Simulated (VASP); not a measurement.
# BP (F-43m) in VASP: single point with PBE-based global hybrid with 30 % exact exchange

Aim: the single point of BP with PBE-based global hybrid with 30 % exact exchange.

Program: VASP 6.6.1. These are calculated values, not measurements. Logs are shortened: lines on timing, memory, paths and dates and some standing lists are left out, and cuts for length are marked.

## (1) The cell of the first run

It takes space group F-43m (No. 216, cubic). Conventional cell: a = 4.538 Å, b = 4.538 Å, c = 4.538 Å, α = 90.00°, β = 90.00°, γ = 90.00°. Within 2.6 Å of B (site symmetry -43m) lie 4 P at 1.97 Å. Within 2.6 Å of P (site symmetry -43m) lie 4 B at 1.97 Å.

## (2) Single point, PBE-based global hybrid with 30 % exact exchange

Input file POSCAR:

```
BP
1.0
    0.0000000000      2.2690000000      2.2690000000
    2.2690000000      0.0000000000      2.2690000000
    2.2690000000      2.2690000000      0.0000000000
B P
1 1
Direct
    0.0000000000      0.0000000000      0.0000000000
    0.2500000000      0.2500000000      0.2500000000
```

Input file INCAR.step1:

```
ALGO = Normal ; EDIFF = 1E-5
ENCUT = 420 ; GGA = PE
GGA_COMPAT = False ; ISIF = 2
ISMEAR = 0 ; ISYM = 0
LASPH = True ; LREAL = False
LWAVE = True ; NBANDS = 11
NELM = 120 ; PREC = Accurate
SIGMA = 0.01
```

Input file INCAR.step2:

```
AEXX = 0.3 ; ALGO = Normal
EDIFF = 1E-6 ; ENCUT = 420
GGA = PE ; GGA_COMPAT = False
ISIF = 2 ; ISMEAR = 0
ISTART = 1 ; ISYM = 0
LASPH = True ; LCHARG = True
LELF = True ; LHFCALC = True
LREAL = False ; LVHAR = True
LWAVE = False ; NBANDS = 11
NELM = 120 ; PREC = Accurate
PRECFOCK = Normal ; SIGMA = 0.01
```

Input file KPOINTS:

```
Automatic mesh
0
Gamma
  3 3 3
  0.5 0.5 0.5
```

Potentials or basis: VASP PAW PBE potentials, release 64 (B, P).

On the command line:

```
cat potpaw_PBE.64/B/POTCAR potpaw_PBE.64/P/POTCAR > POTCAR
cp INCAR.step1 INCAR
mpirun -np 1 vasp_std > vasp.out
cp INCAR.step2 INCAR
mpirun -np 1 vasp_std > vasp.out
```

OUTCAR:

```text
AEXX = 0.3
   EDIFF = 1E-6
   ENCUT = 420
   GGA = PE
   ISIF = 2
   ISMEAR = 0
   ISTART = 1
   ISYM = 0
   LASPH = True
   LHFCALC = True
   LREAL = False
   NELM = 120
   PREC = Accurate
   PRECFOCK = Normal

 ion  position               nearest neighbor table
   1  0.000  0.000  0.000-   2 1.97   2 1.97   2 1.97   2 1.97
   2  0.250  0.250  0.250-   1 1.97   1 1.97   1 1.97   1 1.97

IMPORTANT INFORMATION: All symmetrisations will be switched off!
NOSYMM: (Re-)initialisation of all symmetry stuff for point group C_1.

----------------------------------------------------------------------------------------

                                     Primitive cell

  volume of cell :      23.3633

  direct lattice vectors                    reciprocal lattice vectors
     0.000000000  2.269000000  2.269000000    -0.220361393  0.220361393  0.220361393
     2.269000000  0.000000000  2.269000000     0.220361393 -0.220361393  0.220361393
     2.269000000  2.269000000  0.000000000     0.220361393  0.220361393 -0.220361393

  length of vectors
     3.208850573  3.208850573  3.208850573     0.381677128  0.381677128  0.381677128

  position of ions in fractional coordinates (direct lattice)
     0.000000000  0.000000000  0.000000000
     0.250000000  0.250000000  0.250000000

  ion indices of the primitive-cell ions
   primitive index   ion index
                 1           1
                 2           2

----------------------------------------------------------------------------------------

 KPOINTS: Automatic mesh

Automatic generation of k-mesh.
 Grid dimensions read from file:
 generate k-points for:    3    3    3

 Generating k-lattice:

  Cartesian coordinates                     Fractional coordinates (reciprocal lattice)
    -0.073453798  0.073453798  0.073453798     0.333333333  0.000000000  0.000000000
     0.073453798 -0.073453798  0.073453798     0.000000000  0.333333333  0.000000000
     0.073453798  0.073453798 -0.073453798     0.000000000  0.000000000  0.333333333

  Length of vectors
     0.127225709  0.127225709  0.127225709

  Shift w.r.t. Gamma in fractional coordinates (k-lattice)
     0.500000000  0.500000000  0.500000000

 Subroutine IBZKPT returns following result:
 ===========================================

 Found     56 irreducible k-points:

 Following reciprocal coordinates:
            Coordinates               Weight
  0.166667  0.166667  0.166667      2.000000
  0.166667  0.000000  0.000000      2.000000
  0.000000  0.000000 -0.166667      2.000000
  0.000000  0.166667  0.000000      2.000000
  0.500000  0.166667  0.166667      2.000000
  0.166667  0.500000  0.166667      2.000000
[... 16 lines left out ...]
  0.000000 -0.333333 -0.166667      2.000000
 -0.333333  0.000000 -0.166667      2.000000
 [... further k-points ...]
   k-points           NKPTS =     56   k-points in BZ     NKDIM =    108   number of bands    NBANDS=     11
   number of dos      NEDOS =    301   number of ions     NIONS =      2
   total plane-waves  NPLWV =  13824
   dimension x,y,z NGX =    24 NGY =   24 NGZ =   24
   dimension x,y,z NGXF=    48 NGYF=   48 NGZF=   48
   ions per type =               1   1
   NGX,Y,Z   is equivalent  to a cutoff of  12.43, 12.43, 12.43 a.u.
   NGXF,Y,Z  is equivalent  to a cutoff of  24.87, 24.87, 24.87 a.u.
 SYSTEM =  unknown system
   PREC   = accura    normal or accurate (medium, high low for compatibility)
   ISTART =      1    job   : 0-new  1-cont  2-samecut
   ICHARG =      0    charge: 1-file 2-atom 10-const
   ISPIN  =      1    spin polarized calculation?
   LNONCOLLINEAR =      F non collinear calculations
   LSORBIT =      F    spin-orbit coupling
   LASPH  =      T    aspherical Exc in radial PAW
   ENCUT  =  420.0 eV  30.87 Ry    5.56 a.u.   5.36  5.36  5.36*2*pi/ulx,y,z
   NELM   =    120;   NELMIN=  2; NELMDL=  0     # of ELM steps
   EDIFF  = 0.1E-05   stopping-criterion for ELM
   LREAL  =      F    real-space projection
   EDIFFG = 0.1E-04   stopping-criterion for IOM
   NSW    =      0    number of steps for IOM
   IBRION =     -1    ionic relax: 0-MD 1-quasi-New 2-CG
   NFREE  =      0    steps in history (QN), initial steepest desc. (CG)
   ISIF   =      2    stress and relaxation
   ISYM   =      0    0-nonsym 1-usesym 2-fastsym
   POTIM  = 0.5000    time-step for ionic-motion
   TEBEG  =    0.0;   TEEND  =   0.0 temperature during run
   PSTRESS=    0.0 pullay stress
   NELECT =       8.0000    total number of electrons
   NUPDOWN=      -1.0000    fix difference up-down
   EMIN   =  10.00;   EMAX   =-10.00  energy-range for DOS
   EFERMI =   0.00;   METHOD = LEGACY
   ISMEAR =     0;   SIGMA  =   0.01  broadening in eV -4-tet -1-fermi 0-gaus
   EFERMI_NEDOS =   21; number of points for ismear=-14 and -15
   IALGO  =     38    algorithm
   IMIX   =      1    mixing-type and parameters
     AMIX     =   0.40;   BMIX     =  1.00
     AMIX_MAG =   1.60;   BMIX_MAG =  1.00
  volume/ion in A,a.u.               =      11.68        78.83
  Fermi-wavevector in a.u.,A,eV,Ry     =   1.145320  2.164342 17.847562  1.311759
  Thomas-Fermi vector in A             =   2.282009
   LORBIT       =      0    0 simple, 1 ext, 2 COOP (PROOUT), +10 PAW based schemes
   GGA     = PE    functional components
   LHFCALC =     T    Hartree Fock is set to
   PRECFOCK=normal    Normal, Fast or Accurate (Low or Medium for compatibility)
   ENCUT4O =  -1.0   cutoff for four orbital integrals eV
   NKREDX  =     1    reduce k-point grid by
   NKREDY  =     1    reduce k-point grid by
   NKREDZ  =     1    reduce k-point grid by
   AEXX    =    0.3000 exact exchange contribution
   HFSCREEN=    0.0000 screening length (either q_TF or 0.3 A-1)
   HFSCREENC=   0.0000 screening length for correlation (either q_TF or 0.3 A-1)
   ENCUTFOCK=  -1.0 apply spherical cutoff to Coloumb kernel
   IVDW    =     0    specifies the selected vdW correction
   LEPSILON=     F    determine dielectric tensor
   LRPA    =     F    only Hartree local field effects (RPA)
 non-spin polarized calculation
 Gauss-broadening in eV      SIGMA  =   0.01
  energy-cutoff  :      420.00
  volume of cell :       23.36
 maximum number of plane-waves:       471
 NGX is ok and might be reduce to    24

 number of electron       8.0000000 magnetization

 Free energy of the ion-electron system (eV)
  ---------------------------------------------------
  ext. energy  EPLUGINS =         0.00000000
  ---------------------------------------------------
  free energy    TOTEN  =       -16.37303760 eV

  energy without entropy =      -16.37303760  energy(sigma->0) =      -16.37303760

 E-fermi :   5.8867     XC(G=0):  -8.1471

 val. band max:        5.7416369242   @ k =   0.1667   0.0000   0.0000
 cond. band min:      10.2119068535   @ k =   0.1667   0.5000   0.5000
 fundamental gap:      4.4702699294
 Fermi energy:         5.8867312224

 k-point     1 :       0.1667    0.1667    0.1667
  band No.  band energies     occupation
      1     -10.4673      2.00000
      2       3.2990      2.00000
      3       5.7416      2.00000
      4       5.7416      2.00000
      5      12.5331      0.00000
      6      12.8727      0.00000
      7      12.8727      0.00000
      8      17.6992      0.00000
      9      19.7994      0.00000
     10      19.7994      0.00000
     11      21.5696      0.00000

 k-point     2 :       0.1667    0.0000    0.0000
  band No.  band energies     occupation
      1     -10.4673      2.00000
      2       3.2990      2.00000
      3       5.7416      2.00000
      4       5.7416      2.00000
      5      12.5331      0.00000
      6      12.8727      0.00000
      7      12.8727      0.00000
      8      17.6992      0.00000
      9      19.7994      0.00000
     10      19.7994      0.00000
     11      21.5696      0.00000

 k-point     3 :       0.0000    0.0000   -0.1667
  band No.  band energies     occupation
      1     -10.4673      2.00000
      2       3.2990      2.00000
      3       5.7416      2.00000
      4       5.7416      2.00000
      5      12.5331      0.00000
      6      12.8727      0.00000
      7      12.8727      0.00000
      8      17.6992      0.00000
      9      19.7994      0.00000
     10      19.7994      0.00000
     11      21.5696      0.00000

 k-point     4 :       0.0000    0.1667    0.0000
  band No.  band energies     occupation
      1     -10.4673      2.00000
      2       3.2990      2.00000
      3       5.7416      2.00000
      4       5.7416      2.00000
      5      12.5331      0.00000
      6      12.8727      0.00000
      7      12.8727      0.00000
      8      17.6992      0.00000
      9      19.7994      0.00000
     10      19.7994      0.00000
     11      21.5696      0.00000

 k-point     5 :       0.5000    0.1667    0.1667
  band No.  band energies     occupation
      1      -7.7387      2.00000
      2      -2.0449      2.00000
      3       1.9455      2.00000
      4       4.3342      2.00000
      5      12.4543      0.00000
      6      14.5542      0.00000
      7      14.9889      0.00000
      8      18.9545      0.00000
      9      19.8954      0.00000
     10      21.8210      0.00000
     11      25.4564      0.00000

 k-point     6 :       0.1667    0.5000    0.1667
  band No.  band energies     occupation
      1      -7.7387      2.00000
      2      -2.0449      2.00000
      3       1.9455      2.00000
      4       4.3342      2.00000
      5      12.4543      0.00000
      6      14.5542      0.00000
      7      14.9889      0.00000
      8      18.9545      0.00000
      9      19.8954      0.00000
     10      21.8210      0.00000
     11      25.4564      0.00000

 k-point     7 :       0.1667    0.1667    0.5000
  band No.  band energies     occupation
      1      -7.7387      2.00000
      2      -2.0449      2.00000
      3       1.9455      2.00000
      4       4.3342      2.00000
      5      12.4543      0.00000
      6      14.5542      0.00000
      7      14.9889      0.00000
      8      18.9545      0.00000
      9      19.8954      0.00000
     10      21.8210      0.00000
     11      25.4564      0.00000

 k-point     8 :       0.1667    0.0000   -0.3333
  band No.  band energies     occupation
      1      -7.7387      2.00000
      2      -2.0449      2.00000
      3       1.9455      2.00000
      4       4.3342      2.00000
      5      12.4543      0.00000
      6      14.5542      0.00000
      7      14.9889      0.00000
      8      18.9545      0.00000
      9      19.8954      0.00000
     10      21.8210      0.00000
     11      25.4564      0.00000
[... 141 lines left out ...]
 k-point    19 :       0.1667    0.1667   -0.1667
  band No.  band energies     occupation
      1      -9.0201      2.00000
      2       0.4415      2.00000
      3       3.6357      2.00000
      4       3.6513      2.00000
      5      11.3415      0.00000
      6      14.8703      0.00000
      7      15.3986      0.00000
      8      15.7744      0.00000
      9      21.7988      0.00000
     10      22.6921      0.00000
     11      23.8409      0.00000

 k-point    20 :       0.1667    0.0000    0.3333
  band No.  band energies     occupation
      1      -9.0201      2.00000
      2       0.4415      2.00000
      3       3.6357      2.00000
      4       3.6513      2.00000
      5      11.3415      0.00000
      6      14.8703      0.00000
      7      15.3986      0.00000
      8      15.7745      0.00000
      9      21.7988      0.00000
     10      22.6921      0.00000
     11      23.8409      0.00000

 k-point    21 :      -0.1667   -0.3333   -0.3333
  band No.  band energies     occupation
      1      -9.0201      2.00000
      2       0.4415      2.00000
      3       3.6357      2.00000
      4       3.6513      2.00000
      5      11.3415      0.00000
      6      14.8703      0.00000
      7      15.3986      0.00000
      8      15.7744      0.00000
      9      21.7988      0.00000
     10      22.6921      0.00000
     11      23.8409      0.00000

 k-point    22 :       0.1667    0.3333    0.0000
  band No.  band energies     occupation
      1      -9.0201      2.00000
      2       0.4415      2.00000
      3       3.6357      2.00000
      4       3.6513      2.00000
      5      11.3415      0.00000
      6      14.8703      0.00000
      7      15.3986      0.00000
      8      15.7745      0.00000
      9      21.7988      0.00000
     10      22.6921      0.00000
     11      23.8409      0.00000

 k-point    23 :       0.0000   -0.3333   -0.1667
  band No.  band energies     occupation
      1      -9.0201      2.00000
      2       0.4415      2.00000
      3       3.6357      2.00000
      4       3.6513      2.00000
      5      11.3415      0.00000
      6      14.8703      0.00000
      7      15.3986      0.00000
      8      15.7745      0.00000
      9      21.7988      0.00000
     10      22.6921      0.00000
     11      23.8409      0.00000

 k-point    24 :      -0.3333    0.0000   -0.1667
  band No.  band energies     occupation
      1      -9.0201      2.00000
      2       0.4415      2.00000
      3       3.6357      2.00000
      4       3.6513      2.00000
      5      11.3415      0.00000
      6      14.8703      0.00000
      7      15.3986      0.00000
      8      15.7745      0.00000
      9      21.7988      0.00000
     10      22.6921      0.00000
     11      23.8409      0.00000

 [... further k-points ...]
[... 5 lines left out ...]
  --------------------------------------------------------------------------------------
  -------------------------------------------------------------------------------------
  Total       -0.4224652     -0.4224652     -0.4224652     -0.0000006     -0.0000006     -0.0000006
  in kB      -28.9713030    -28.9713031    -28.9713021     -0.0000406     -0.0000413     -0.0000416
  external PRESSURE =     -28.9713027 kB  Pullay stress =       0.0000000 kB

 VOLUME and BASIS-vectors are now :
 -----------------------------------------------------------------------------
  energy-cutoff  :      420.00
  volume of cell :       23.36
      direct lattice vectors                 reciprocal lattice vectors
     0.000000000  2.269000000  2.269000000    -0.220361393  0.220361393  0.220361393
     2.269000000  0.000000000  2.269000000     0.220361393 -0.220361393  0.220361393
     2.269000000  2.269000000  0.000000000     0.220361393  0.220361393 -0.220361393

 POSITION                                       TOTAL-FORCE (eV/Angst)
 -----------------------------------------------------------------------------------
      0.00000      0.00000      0.00000        -0.000000     -0.000000     -0.000000
      1.13450      1.13450      1.13450         0.000000      0.000000      0.000000
 -----------------------------------------------------------------------------------
    total drift:                                0.000000      0.000000      0.000000

  FREE ENERGIE OF THE ION-ELECTRON SYSTEM (eV)
  ---------------------------------------------------
  free  energy   TOTEN  =       -16.3730376021 eV

  energy  without entropy=      -16.3730376021  energy(sigma->0) =      -16.37303760
```

It took 14 min on 1 thread of Intel Xeon 8481C, shared host; peak memory 0.14 GiB.

What came out:

```yaml
Free_energy: -16.3730 eV
Pressure: -2.9 GPa
Band_gap_on_the_k_mesh: 4.47 eV (least direct gap 6.79 eV)
```

Caveat: the k points lie up to 0.80 Å⁻¹ apart; the PAW data sets were made with another functional, which shifts forces and pressure a little; a shifted mesh leaves out Γ, where band edges can lie.
